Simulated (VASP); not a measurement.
# InGaN2 (P3m1) in VASP: single point with PBEsol

Aim: the single point of InGaN2 with PBEsol.

Everything below comes from runs of VASP 6.6.1. Logs are shortened: lines on timing, memory, paths and dates and some standing lists are left out, and cuts for length are marked.

## Step 1: The cell of the first run

Symmetry: P3m1, No. 156, trigonal system. The conventional cell has a = 3.353 Å, b = 3.353 Å, c = 5.500 Å, α = 90.00°, β = 90.00°, γ = 120.00°. Within 2.8 Å of In (site symmetry 3m) lie 4 N at 2.10 to 2.17 Å. Within 2.6 Å of Ga (site symmetry 3m) lie 4 N at 1.92 to 2.02 Å. N (site symmetry 3m) has 1 Ga at 1.92 Å and 3 In at 2.10 Å within 2.6 Å. Within 2.7 Å of N (site symmetry 3m) lie 3 Ga at 2.02 Å and 1 In at 2.17 Å.

## Step 2: Single point, PBEsol

INCAR

```
PREC = Accurate ; ENCUT = 600
EDIFF = 1E-6 ; ISMEAR = 0
SIGMA = 0.01 ; LREAL = F
LASPH = T ; NELM = 120
ALGO = Normal ; ISIF = 2
LWAVE = F ; LCHARG = F
GGA = PS ; NBANDS = 26
GGA_COMPAT = F
```

KPOINTS

```
regular mesh
0
Gamma
  12 12 6
```

POSCAR

```
InGaN2
1.0
    3.3534119796      0.0000000000      0.0000000000
   -1.6767059898      2.9041399637      0.0000000000
    0.0000000000      0.0000000000      5.4998239479
In Ga N
1 1 2
Direct
    0.0000000000      0.0000000000      0.9971089503
    0.6666666667      0.3333333333      0.4959170190
    0.6666666667      0.3333333333      0.1460134952
    0.0000000000      0.0000000000      0.6025595355
```

Potentials or basis: VASP PAW PBE potentials, release 64 (In_d, Ga_d, N).

Started as:

```bash
> cat potpaw_PBE.64/In_d/POTCAR potpaw_PBE.64/Ga_d/POTCAR potpaw_PBE.64/N/POTCAR > POTCAR
> mpirun -np 1 vasp_std > vasp.out
```

OUTCAR:

```text
PREC = Accurate
   ENCUT = 600
   EDIFF = 1E-6
   ISMEAR = 0
   LREAL = F
   LASPH = T
   NELM = 120
   ISIF = 2
   GGA = PS

 ion  position               nearest neighbor table
   1  0.000  0.000  0.997-   3 2.10   3 2.10   3 2.10   4 2.17   2 3.36   2 3.36   2 3.36   2 3.37
                             2 3.37   2 3.37
   2  0.667  0.333  0.496-   3 1.92   4 2.02   4 2.02   4 2.02   1 3.36   1 3.36   1 3.36   1 3.37
                             1 3.37   1 3.37
   3  0.667  0.333  0.146-   2 1.92   1 2.10   1 2.10   1 2.10
   4  0.000  0.000  0.603-   2 2.02   2 2.02   2 2.02   1 2.17

  LATTYP: Found a hexagonal cell.
 ALAT       =     3.3534119796
 C/A-ratio  =     1.6400680803

  Lattice vectors:

 A1 = (   3.3534119796,   0.0000000000,   0.0000000000)
 A2 = (  -1.6767059898,   2.9041399637,   0.0000000000)
 A3 = (   0.0000000000,   0.0000000000,   5.4998239479)

Analysis of symmetry for initial positions (statically):
=====================================================================
 Subroutine PRICEL returns:
 Original cell was already a primitive cell.

 Routine SETGRP: Setting up the symmetry group for a
 hexagonal supercell.

 Subroutine GETGRP returns: Found  6 space group operations
 (whereof  6 operations were pure point group operations)
 out of a pool of 24 trial point group operations.

The static configuration has the point symmetry C_3v.

Analysis of symmetry for dynamics (positions and initial velocities):
=====================================================================
 Subroutine PRICEL returns:
 Original cell was already a primitive cell.

 Routine SETGRP: Setting up the symmetry group for a
 hexagonal supercell.

 Subroutine GETGRP returns: Found  6 space group operations
 (whereof  6 operations were pure point group operations)
 out of a pool of 24 trial point group operations.

The dynamic configuration has the point symmetry C_3v.

 Subroutine INISYM returns: Found  6 space group operations
 (whereof  6 operations are pure point group operations),
 and found     1 'primitive' translations

----------------------------------------------------------------------------------------

                                     Primitive cell

  volume of cell :      53.5616

  direct lattice vectors                    reciprocal lattice vectors
     3.353411980  0.000000000  0.000000000     0.298203742  0.172168011  0.000000000
    -1.676705990  2.904139964  0.000000000     0.000000000  0.344336021  0.000000000
     0.000000000  0.000000000  5.499823948     0.000000000  0.000000000  0.181824002

  length of vectors
     3.353411980  3.353411980  5.499823948     0.344336021  0.344336021  0.181824002

  position of ions in fractional coordinates (direct lattice)
     0.000000000  0.000000000  0.997108950
     0.666666667  0.333333333  0.495917019
     0.666666667  0.333333333  0.146013495
     0.000000000  0.000000000  0.602559535

  ion indices of the primitive-cell ions
   primitive index   ion index
                 1           1
                 2           2
                 3           3
                 4           4

----------------------------------------------------------------------------------------

 KPOINTS: regular mesh

Automatic generation of k-mesh.
 Grid dimensions read from file:
 generate k-points for:   12   12    6

 Generating k-lattice:

  Cartesian coordinates                     Fractional coordinates (reciprocal lattice)
     0.024850312  0.014347334  0.000000000     0.083333333  0.000000000  0.000000000
     0.000000000  0.028694668  0.000000000     0.000000000  0.083333333  0.000000000
     0.000000000  0.000000000  0.030304000     0.000000000  0.000000000  0.166666667

  Length of vectors
     0.028694668  0.028694668  0.030304000

  Shift w.r.t. Gamma in fractional coordinates (k-lattice)
     0.000000000  0.000000000  0.000000000

 Subroutine IBZKPT returns following result:
 ===========================================

 Found    100 irreducible k-points:

 Following reciprocal coordinates:
            Coordinates               Weight
  0.000000  0.000000  0.000000      1.000000
  0.083333  0.000000  0.000000      6.000000
  0.166667  0.000000  0.000000      6.000000
  0.250000  0.000000  0.000000      6.000000
  0.333333  0.000000  0.000000      6.000000
  0.416667  0.000000  0.000000      6.000000
[... 16 lines left out ...]
  0.166667  0.000000  0.166667      6.000000
  0.000000  0.166667  0.166667      6.000000
 [... further k-points ...]
   k-points           NKPTS =    100   k-points in BZ     NKDIM =    100   number of bands    NBANDS=     26
   number of dos      NEDOS =    301   number of ions     NIONS =      4
   total plane-waves  NPLWV =  37632
   dimension x,y,z NGX =    28 NGY =   28 NGZ =   48
   dimension x,y,z NGXF=    56 NGYF=   56 NGZF=   96
   ions per type =               1   1   2
   NGX,Y,Z   is equivalent  to a cutoff of  13.88, 13.88, 14.51 a.u.
   NGXF,Y,Z  is equivalent  to a cutoff of  27.76, 27.76, 29.02 a.u.
 SYSTEM =  unknown system
   PREC   = accura    normal or accurate (medium, high low for compatibility)
   ISTART =      0    job   : 0-new  1-cont  2-samecut
   ICHARG =      2    charge: 1-file 2-atom 10-const
   ISPIN  =      1    spin polarized calculation?
   LNONCOLLINEAR =      F non collinear calculations
   LSORBIT =      F    spin-orbit coupling
   LASPH  =      T    aspherical Exc in radial PAW
   ENCUT  =  600.0 eV  44.10 Ry    6.64 a.u.   6.70  6.70 10.98*2*pi/ulx,y,z
   NELM   =    120;   NELMIN=  2; NELMDL= -5     # of ELM steps
   EDIFF  = 0.1E-05   stopping-criterion for ELM
   LREAL  =      F    real-space projection
   EDIFFG = 0.1E-04   stopping-criterion for IOM
   NSW    =      0    number of steps for IOM
   IBRION =     -1    ionic relax: 0-MD 1-quasi-New 2-CG
   NFREE  =      0    steps in history (QN), initial steepest desc. (CG)
   ISIF   =      2    stress and relaxation
   ISYM   =      2    0-nonsym 1-usesym 2-fastsym
   POTIM  = 0.5000    time-step for ionic-motion
   TEBEG  =    0.0;   TEEND  =   0.0 temperature during run
   PSTRESS=    0.0 pullay stress
   NELECT =      36.0000    total number of electrons
   NUPDOWN=      -1.0000    fix difference up-down
   EMIN   =  10.00;   EMAX   =-10.00  energy-range for DOS
   EFERMI =   0.00;   METHOD = LEGACY
   ISMEAR =     0;   SIGMA  =   0.01  broadening in eV -4-tet -1-fermi 0-gaus
   EFERMI_NEDOS =   21; number of points for ismear=-14 and -15
   IALGO  =     38    algorithm
   IMIX   =      4    mixing-type and parameters
     AMIX     =   0.40;   BMIX     =  1.00
     AMIX_MAG =   1.60;   BMIX_MAG =  1.00
  volume/ion in A,a.u.               =      13.39        90.36
  Fermi-wavevector in a.u.,A,eV,Ry     =   1.434029  2.709922 27.979551  2.056439
  Thomas-Fermi vector in A             =   2.553482
   LORBIT       =      0    0 simple, 1 ext, 2 COOP (PROOUT), +10 PAW based schemes
   GGA     = PS    functional components
   LHFCALC =     F    Hartree Fock is set to
   AEXX    =    0.0000 exact exchange contribution
   IVDW    =     0    specifies the selected vdW correction
   LEPSILON=     F    determine dielectric tensor
   LRPA    =     F    only Hartree local field effects (RPA)
 non-spin polarized calculation
 Gauss-broadening in eV      SIGMA  =   0.01
  energy-cutoff  :      600.00
  volume of cell :       53.56
 maximum number of plane-waves:      1810
 NGX is ok and might be reduce to    28
   NGX = 13   NGY = 13   NGZ = 21

 number of electron      35.9999998 magnetization

 Free energy of the ion-electron system (eV)
  ---------------------------------------------------
  ext. energy  EPLUGINS =         0.00000000
  ---------------------------------------------------
  free energy    TOTEN  =       -24.40829987 eV

  energy without entropy =      -24.40829987  energy(sigma->0) =      -24.40829987

 E-fermi :   6.1617     XC(G=0): -11.3951

 val. band max:        6.0802093116   @ k =   0.0000   0.0000   0.0000
 cond. band min:       6.3827484145   @ k =   0.0000   0.0000   0.0000
 fundamental gap:      0.3025391028
 Fermi energy:         6.1616981644

 k-point     1 :       0.0000    0.0000    0.0000
  band No.  band energies     occupation
      1      -9.3069      2.00000
      2      -8.9336      2.00000
      3      -7.5742      2.00000
      4      -7.5742      2.00000
      5      -7.5283      2.00000
      6      -7.4127      2.00000
[... 18 lines left out ...]
     25      17.3050      0.00000
     26      17.3050      0.00000

 k-point     2 :       0.0833    0.0000    0.0000
  band No.  band energies     occupation
      1      -9.2694      2.00000
      2      -8.9274      2.00000
      3      -7.5657      2.00000
      4      -7.5591      2.00000
      5      -7.5130      2.00000
      6      -7.4119      2.00000
[... 18 lines left out ...]
     25      16.8250      0.00000
     26      17.3290      0.00000

 k-point     3 :       0.1667    0.0000    0.0000
  band No.  band energies     occupation
      1      -9.1837      2.00000
      2      -8.9084      2.00000
      3      -7.5435      2.00000
      4      -7.5301      2.00000
      5      -7.4628      2.00000
      6      -7.4084      2.00000
[... 18 lines left out ...]
     25      16.7149      0.00000
     26      17.3251      0.00000

 k-point     4 :       0.2500    0.0000    0.0000
  band No.  band energies     occupation
      1      -9.1180      2.00000
      2      -8.8678      2.00000
      3      -7.5178      2.00000
      4      -7.5124      2.00000
      5      -7.4428      2.00000
      6      -7.4023      2.00000
[... 18 lines left out ...]
     25      16.5733      0.00000
     26      17.4227      0.00000
[... 496 lines left out ...]
      1      -9.2315      2.00000
      2      -8.9162      2.00000
      3      -7.5653      2.00000
      4      -7.5650      2.00000
      5      -7.4685      2.00000
      6      -7.4164      2.00000
[... 18 lines left out ...]
     25      16.6571      0.00000
     26      17.0642      0.00000

 k-point    23 :       0.1667    0.0000    0.1667
  band No.  band energies     occupation
      1      -9.1585      2.00000
      2      -8.8915      2.00000
      3      -7.5437      2.00000
      4      -7.5359      2.00000
      5      -7.4475      2.00000
      6      -7.4065      2.00000
[... 18 lines left out ...]
     25      16.3190      0.00000
     26      17.3314      0.00000

 k-point    24 :       0.0000    0.1667    0.1667
  band No.  band energies     occupation
      1      -9.1556      2.00000
      2      -8.8940      2.00000
      3      -7.5435      2.00000
      4      -7.5420      2.00000
      5      -7.4186      2.00000
      6      -7.4121      2.00000
[... 18 lines left out ...]
     25      16.1313      0.00000
     26      17.0532      0.00000

 [... further k-points ...]

------------------------ aborting loop because EDIFF is reached ----------------------------------------

  FORCE on cell =-STRESS in cart. coord.  units (eV):
  Direction    XX          YY          ZZ          XY          YZ          ZX
  --------------------------------------------------------------------------------------
  -------------------------------------------------------------------------------------
  Total       -0.0055532     -0.0055532     -0.0410895      0.0000000      0.0000000     -0.0000000
  in kB       -0.1661132     -0.1661132     -1.2291039      0.0000000      0.0000000     -0.0000000
  external PRESSURE =      -0.5204434 kB  Pullay stress =       0.0000000 kB

 VOLUME and BASIS-vectors are now :
 -----------------------------------------------------------------------------
  energy-cutoff  :      600.00
  volume of cell :       53.56
      direct lattice vectors                 reciprocal lattice vectors
     3.353411980  0.000000000  0.000000000     0.298203742  0.172168011  0.000000000
    -1.676705990  2.904139964  0.000000000     0.000000000  0.344336021  0.000000000
     0.000000000  0.000000000  5.499823948     0.000000000  0.000000000  0.181824002

 POSITION                                       TOTAL-FORCE (eV/Angst)
 -----------------------------------------------------------------------------------
      0.00000      0.00000      5.48392         0.000000      0.000000      0.004558
      1.67671      0.96805      2.72746        -0.000000     -0.000000     -0.027490
      1.67671      0.96805      0.80305         0.000000      0.000000      0.031279
      0.00000      0.00000      3.31397         0.000000      0.000000     -0.008347
 -----------------------------------------------------------------------------------
    total drift:                                0.000001     -0.000001     -0.000083

  FREE ENERGIE OF THE ION-ELECTRON SYSTEM (eV)
  ---------------------------------------------------
  free  energy   TOTEN  =       -24.4082998709 eV

  energy  without entropy=      -24.4082998709  energy(sigma->0) =      -24.40829987
```

Run time: 3.8 min. Hardware: 1 thread of Intel Xeon 8481C, shared host; peak memory 0.31 GiB.

Results:

* Free energy: -24.4083 eV
* Pressure: -0.1 GPa
* Largest force: 0.031 eV/Å
* Band gap on the k mesh: 0.30 eV

Forces on the atoms (eV/Å):
```
In   0.000  0.000  0.005
Ga   0.000  0.000 -0.027
N    0.000  0.000  0.031
N    0.000  0.000 -0.008
```

Levels at points of the mesh, in eV from the valence-band top:
```
           k point  band 15  band 16  band 17  band 18  band 19  band 20  band 21  band 22
(0.00, 0.00, 0.00)    -1.25    -0.34     0.00     0.00     0.30     3.27     7.42     9.00
(0.50, 0.00, 0.00)    -3.98    -2.73    -2.20    -0.92     3.94     4.86     5.01     7.48
(0.00, 0.00, 0.50)    -1.01    -1.01    -0.26    -0.26     2.54     3.18     6.48     8.49
(0.50, 0.00, 0.50)    -2.25    -2.21    -1.68    -1.52     3.23     3.72     6.27     7.86
```

Caveat: semilocal functionals underestimate gaps, and a narrow one can read as zero; the PAW data sets were made with another functional, which shifts forces and pressure a little; spin-orbit coupling is left out, which moves the levels of the heavy elements.
